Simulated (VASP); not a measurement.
Here is a VASP 6.6.1 calculation.

Contents of INCAR:

```
PREC = Accurate ; ENCUT = 500
EDIFF = 1E-6 ; ISMEAR = -1
SIGMA = 0.1 ; LREAL = False
LASPH = True ; NELM = 120
ALGO = Normal ; ISIF = 2
LWAVE = False ; LCHARG = False
GGA = CA ; NBANDS = 10
GGA_COMPAT = False
```

The input KPOINTS:

```
Automatic mesh
0
Gamma
  15 15 15
```

The input POSCAR:

```
Br
1.0
    0.0000000000      2.0215548868      2.0215548868
    2.0215548868      0.0000000000      2.0215548868
    2.0215548868      2.0215548868      0.0000000000
Br
1
Direct
    0.0000000000      0.0000000000      0.0000000000
```

Potentials or basis: VASP PAW LDA potentials, release 64 (Br).

Run with:

```bash
$ cat potpaw_LDA.64/Br/POTCAR > POTCAR
$ mpirun -np 1 vasp_std > vasp.out
```

Estimate the pressure.

35.0 GPa.

Predict the band gap on the k mesh.

zero (an odd number of electrons rules out a gap without spin polarisation).

Caveat: the cell stands under pressure; an odd number of electrons without spin polarisation forces a metal; a magnetic or distorted state may lie lower.

The LDA single point behind this took 18 s on one MPI rank of Intel Xeon 8481C. The host was shared with other jobs.
